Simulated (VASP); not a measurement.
# HfO2 (Fm-3m) in VASP: a series of runs

HfO2 is run at these levels: PBE; tasks: single point, relaxation of cell and atoms.

Everything below comes from runs of VASP 6.6.1. Logs are shortened: lines on timing, memory, paths and dates and some standing lists are left out, and cuts for length are marked.

### Step 1. The cell of the first run

The structure is cubic, space group Fm-3m (No. 225). The conventional cell has a = 5.098 Å, b = 5.098 Å, c = 5.098 Å, α = 90.00°, β = 90.00°, γ = 90.00°. Within 2.9 Å of Hf (site symmetry m-3m) lie 8 O at 2.21 Å. O (site symmetry -43m) has 4 Hf at 2.21 Å and 6 O at 2.55 Å within 2.9 Å.

### Step 2. Single point, PBE

File INCAR:

```
PREC     = Accurate       # precision mode
ENCUT    = 600            # plane-wave cutoff, eV
EDIFF    = 1E-6           # SCF threshold, eV
ISMEAR   = 0              # smearing method
SIGMA    = 0.02           # smearing width, eV
LREAL    = False          # projectors in reciprocal space
LASPH    = True           # aspherical terms in the spheres
NELM     = 120            # most SCF steps
ALGO     = Normal         # electronic algorithm
ISIF     = 2              # what is computed and relaxed
LWAVE    = False          # write WAVECAR
LCHARG   = False          # write CHGCAR
GGA      = PE             # functional
NBANDS   = 18             # bands
GGA_COMPAT= False
```

File KPOINTS:

```
Automatic mesh
0
Gamma
  8 8 8
```

File POSCAR:

```
HfO2
1.0
    0.0000000000      2.5488602581      2.5488602581
    2.5488602581      0.0000000000      2.5488602581
    2.5488602581      2.5488602581      0.0000000000
Hf O
1 2
Direct
    0.0000000000      0.0000000000      0.0000000000
    0.2500000000      0.2500000000      0.2500000000
    0.7500000000      0.7500000000      0.7500000000
```

Potentials or basis: VASP PAW PBE potentials, release 64 (Hf_pv, O).

Started as:

```console
cat potpaw_PBE.64/Hf_pv/POTCAR potpaw_PBE.64/O/POTCAR > POTCAR
mpirun -np 1 vasp_std > vasp.out
```

OUTCAR:

```text
PREC = Accurate
   ENCUT = 600
   EDIFF = 1E-6
   ISMEAR = 0
   LREAL = False
   LASPH = True
   NELM = 120
   ISIF = 2
   GGA = PE

 ion  position               nearest neighbor table
   1  0.000  0.000  0.000-   2 2.21   3 2.21   3 2.21   3 2.21   3 2.21   2 2.21   2 2.21   2 2.21

   2  0.250  0.250  0.250-   1 2.21   1 2.21   1 2.21   1 2.21
   3  0.750  0.750  0.750-   1 2.21   1 2.21   1 2.21   1 2.21

  LATTYP: Found a face centered cubic cell.
 ALAT       =     5.0977205162

  Lattice vectors:

 A1 = (   0.0000000000,   2.5488602581,   2.5488602581)
 A2 = (   2.5488602581,   0.0000000000,   2.5488602581)
 A3 = (   2.5488602581,   2.5488602581,   0.0000000000)

Analysis of symmetry for initial positions (statically):
=====================================================================
 Subroutine PRICEL returns:
 Original cell was already a primitive cell.

 Routine SETGRP: Setting up the symmetry group for a
 face centered cubic supercell.

 Subroutine GETGRP returns: Found 48 space group operations
 (whereof 48 operations were pure point group operations)
 out of a pool of 48 trial point group operations.

The static configuration has the point symmetry O_h .

Analysis of symmetry for dynamics (positions and initial velocities):
=====================================================================
 Subroutine PRICEL returns:
 Original cell was already a primitive cell.

 Routine SETGRP: Setting up the symmetry group for a
 face centered cubic supercell.

 Subroutine GETGRP returns: Found 48 space group operations
 (whereof 48 operations were pure point group operations)
 out of a pool of 48 trial point group operations.

The dynamic configuration has the point symmetry O_h .

 Subroutine INISYM returns: Found 48 space group operations
 (whereof 48 operations are pure point group operations),
 and found     1 'primitive' translations

----------------------------------------------------------------------------------------

                                     Primitive cell

  volume of cell :      33.1183

  direct lattice vectors                    reciprocal lattice vectors
     0.000000000  2.548860258  2.548860258    -0.196166109  0.196166109  0.196166109
     2.548860258  0.000000000  2.548860258     0.196166109 -0.196166109  0.196166109
     2.548860258  2.548860258  0.000000000     0.196166109  0.196166109 -0.196166109

  length of vectors
     3.604632746  3.604632746  3.604632746     0.339769668  0.339769668  0.339769668

[... 83 lines left out ...]
   LREAL  =      F    real-space projection
   EDIFFG = 0.1E-04   stopping-criterion for IOM
   NSW    =      0    number of steps for IOM
   IBRION =     -1    ionic relax: 0-MD 1-quasi-New 2-CG
   NFREE  =      0    steps in history (QN), initial steepest desc. (CG)
   ISIF   =      2    stress and relaxation
   ISYM   =      2    0-nonsym 1-usesym 2-fastsym
   POTIM  = 0.5000    time-step for ionic-motion
   TEBEG  =    0.0;   TEEND  =   0.0 temperature during run
   PSTRESS=    0.0 pullay stress
   NELECT =      22.0000    total number of electrons
   NUPDOWN=      -1.0000    fix difference up-down
   EMIN   =  10.00;   EMAX   =-10.00  energy-range for DOS
   EFERMI =   0.00;   METHOD = LEGACY
   ISMEAR =     0;   SIGMA  =   0.02  broadening in eV -4-tet -1-fermi 0-gaus
   EFERMI_NEDOS =   21; number of points for ismear=-14 and -15
   IALGO  =     38    algorithm
   IMIX   =      4    mixing-type and parameters
     AMIX     =   0.40;   BMIX     =  1.00
     AMIX_MAG =   1.60;   BMIX_MAG =  1.00
  volume/ion in A,a.u.               =      11.04        74.50
  Fermi-wavevector in a.u.,A,eV,Ry     =   1.428432  2.699346 27.761589  2.040419
  Thomas-Fermi vector in A             =   2.548495
   LORBIT       =      0    0 simple, 1 ext, 2 COOP (PROOUT), +10 PAW based schemes
   GGA     = PE    functional components
   LHFCALC =     F    Hartree Fock is set to
   AEXX    =    0.0000 exact exchange contribution
   IVDW    =     0    specifies the selected vdW correction
   LEPSILON=     F    determine dielectric tensor
   LRPA    =     F    only Hartree local field effects (RPA)
 non-spin polarized calculation
 Gauss-broadening in eV      SIGMA  =   0.02
  energy-cutoff  :      600.00
  volume of cell :       33.12
 maximum number of plane-waves:      1124
 NGX is ok and might be reduce to    30
   NGX = 15   NGY = 15   NGZ = 15

 number of electron      21.9999994 magnetization

 Free energy of the ion-electron system (eV)
  ---------------------------------------------------
  ext. energy  EPLUGINS =         0.00000000
  ---------------------------------------------------
  free energy    TOTEN  =       -30.24861686 eV

  energy without entropy =      -30.24861686  energy(sigma->0) =      -30.24861686

 E-fermi :   4.2523     XC(G=0): -11.7511

 val. band max:        4.1378489654   @ k =   0.5000   0.5000   0.0000
 cond. band min:       7.8964085332   @ k =   0.5000   0.5000   0.0000
 fundamental gap:      3.7585595678
 Fermi energy:         4.2522587731

 k-point     1 :       0.0000    0.0000    0.0000
  band No.  band energies     occupation
      1     -25.6242      2.00000
      2     -25.6242      2.00000
      3     -25.6242      2.00000
      4     -14.4918      2.00000
      5     -11.5414      2.00000
      6      -1.1045      2.00000
[... 481 lines left out ...]
      5     -12.4244      2.00000
      6      -0.6080      2.00000
[... 10 lines left out ...]
     17      15.0247      0.00000
     18      16.9668      0.00000

 [... further k-points ...]

------------------------ aborting loop because EDIFF is reached ----------------------------------------

  FORCE on cell =-STRESS in cart. coord.  units (eV):
  Direction    XX          YY          ZZ          XY          YZ          ZX
  --------------------------------------------------------------------------------------
  -------------------------------------------------------------------------------------
  Total       -0.8025981     -0.8025981     -0.8025981      0.0000000      0.0000000      0.0000000
  in kB      -38.8276104    -38.8276104    -38.8276104      0.0000000      0.0000000      0.0000000
  external PRESSURE =     -38.8276104 kB  Pullay stress =       0.0000000 kB

 VOLUME and BASIS-vectors are now :
 -----------------------------------------------------------------------------
  energy-cutoff  :      600.00
  volume of cell :       33.12
      direct lattice vectors                 reciprocal lattice vectors
     0.000000000  2.548860258  2.548860258    -0.196166109  0.196166109  0.196166109
     2.548860258  0.000000000  2.548860258     0.196166109 -0.196166109  0.196166109
     2.548860258  2.548860258  0.000000000     0.196166109  0.196166109 -0.196166109

 POSITION                                       TOTAL-FORCE (eV/Angst)
 -----------------------------------------------------------------------------------
      0.00000      0.00000      0.00000         0.000000      0.000000     -0.000000
      1.27443      1.27443      1.27443         0.000000      0.000000     -0.000000
      3.82329      3.82329      3.82329        -0.000000     -0.000000      0.000000
 -----------------------------------------------------------------------------------
    total drift:                                0.000000     -0.000000      0.000000

  FREE ENERGIE OF THE ION-ELECTRON SYSTEM (eV)
  ---------------------------------------------------
  free  energy   TOTEN  =       -30.2486168581 eV

  energy  without entropy=      -30.2486168581  energy(sigma->0) =      -30.24861686
```

OSZICAR:

```text
N       E                     dE             d eps       ncg     rms          rms(c)
DAV:   1     0.101481306143E+03    0.10148E+03   -0.13759E+04  1044   0.135E+03
DAV:   2    -0.315013628600E+02   -0.13298E+03   -0.12745E+03  1314   0.305E+02
DAV:   3    -0.360264589492E+02   -0.45251E+01   -0.45105E+01  1224   0.490E+01
DAV:   4    -0.360539491253E+02   -0.27490E-01   -0.27482E-01  1298   0.423E+00
DAV:   5    -0.360541057867E+02   -0.15666E-03   -0.15666E-03  1196   0.306E-01    0.462E+01
DAV:   6    -0.303912552168E+02    0.56629E+01   -0.20482E+01  1064   0.322E+01    0.405E+01
DAV:   7    -0.302894180140E+02    0.10184E+00   -0.68837E-01  1188   0.682E+00    0.287E+01
DAV:   8    -0.302736696245E+02    0.15748E-01   -0.32736E-01  1128   0.521E+00    0.100E+01
DAV:   9    -0.302483032050E+02    0.25366E-01   -0.74689E-02  1094   0.233E+00    0.271E+00
DAV:  10    -0.302485661857E+02   -0.26298E-03   -0.34776E-03  1172   0.450E-01    0.161E-01
DAV:  11    -0.302486020353E+02   -0.35850E-04   -0.18701E-04  1176   0.117E-01    0.221E-01
DAV:  12    -0.302486158924E+02   -0.13857E-04   -0.40193E-05  1142   0.425E-02    0.142E-02
DAV:  13    -0.302486168581E+02   -0.96568E-06   -0.14118E-06  1122   0.895E-03
   1 F= -.30248617E+02 E0= -.30248617E+02  d E =-.405928E-18
```

Wall time 23 s (1 thread of Intel Xeon (Emerald Rapids), shared host); peak memory 0.18 GiB.

Results:

```yaml
Free_energy: -30.2486 eV
Pressure: -3.9 GPa
Band_gap_on_the_k_mesh: 3.76 eV
```

Levels at points of the mesh, in eV from the valence-band top:
| k point | band 8 | band 9 | band 10 | band 11 | band 12 | band 13 | band 14 | band 15 |
| --- | --- | --- | --- | --- | --- | --- | --- | --- |
| (0.00, 0.00, 0.00) | -5.24 | -0.60 | -0.60 | -0.60 | 3.84 | 3.84 | 5.71 | 10.22 |
| (0.50, 0.00, 0.00) | -3.02 | -2.69 | -1.81 | -1.81 | 4.55 | 4.55 | 6.83 | 9.01 |
| (0.50, 0.50, 0.00) | -3.42 | -1.50 | -1.50 | 0.00 | 3.76 | 5.42 | 6.49 | 8.02 |

Caveat: the cell stands under tension; spin-orbit coupling is left out, which moves the levels of the heavy elements.

### Step 3. Relaxation of cell and atoms, PBE

This run uses another cell than the first one, of 11.17 Å³/atom.

File INCAR:

```
  PREC = Accurate
  ENCUT = 600
  EDIFF = 1E-7
  ISMEAR = 0
  SIGMA = 0.02
  LREAL = F
  LASPH = T
  NELM = 120
  ALGO = Normal
  ISIF = 3
  LWAVE = F
  LCHARG = F
  GGA = PE
  IBRION = 2
  NSW = 50
  EDIFFG = -0.003
  GGA_COMPAT = F
  NELMIN = 4
```

File KPOINTS:

```
regular mesh
0
Gamma
  8 8 8
```

File POSCAR:

```
HfO2
1.0
    0.0000000000      2.5590010943      2.5590010943
    2.5590010943      0.0000000000      2.5590010943
    2.5590010943      2.5590010943      0.0000000000
Hf O
1 2
Direct
    0.0000000000      0.0000000000      0.0000000000
    0.2500000000      0.2500000000      0.2500000000
    0.7500000000      0.7500000000      0.7500000000
```

Potentials or basis: VASP PAW PBE potentials, release 64 (Hf_pv, O).

Started as:

```console
cat potpaw_PBE.64/Hf_pv/POTCAR potpaw_PBE.64/O/POTCAR > POTCAR
mpirun -np 1 vasp_std > vasp.out
```

It took 54 s on 1 thread of Intel Xeon 8481C, shared host; peak memory 0.18 GiB.

It converged, with:

- Free energy: -30.2562 eV
- Relaxed volume: 10.86 Å³/atom
- Relaxed cell: a = 3.585 Å, b = 3.585 Å, c = 3.585 Å, α = 60.00°, β = 60.00°, γ = 60.00°
- Space group after relaxing (to 0.1 Å): Fm-3m (No. 225)
- Energy gained by relaxing: 6.5 meV/atom
- Ionic steps: 6
- Pressure after relaxing: 0.0 GPa
- Band gap on the k mesh: 3.80 eV

The path:
```tsv
step	energy change (eV)	largest force (eV/Å)	pressure (GPa)	volume (Å³)
1	0.0000	0.0000	-6.63	33.52
2	0.0220	0.0000	10.91	31.32
3	-0.0196	0.0000	-0.07	32.60
4	-0.0196	0.0000	0.08	32.58
5	-0.0196	0.0000	-0.09	32.60
6	-0.0196	0.0000	0.00	32.59
```

Final structure:
```
CELL_PARAMETERS angstrom
0.00000 2.53526 2.53526
2.53526 0.00000 2.53526
2.53526 2.53526 0.00000
ATOMIC_POSITIONS crystal
Hf 0.00000 0.00000 0.00000
O 0.25000 0.25000 0.25000
O 0.75000 0.75000 0.75000
```

Levels at points of the mesh, in eV from the valence-band top:
```tsv
k point	band 7	band 8	band 9	band 10	band 11	band 12	band 13	band 14	band 15
(0.00, 0.00, 0.00)	-5.34	-5.34	-0.61	-0.61	-0.61	3.88	3.88	5.84	10.42
(0.50, 0.00, 0.00)	-4.30	-3.04	-2.73	-1.83	-1.83	4.61	4.61	6.98	9.07
(0.50, 0.50, 0.00)	-3.46	-3.46	-1.53	-1.53	0.00	3.80	5.50	6.63	8.16
```

Caveat: spin-orbit coupling is left out, which moves the levels of the heavy elements.
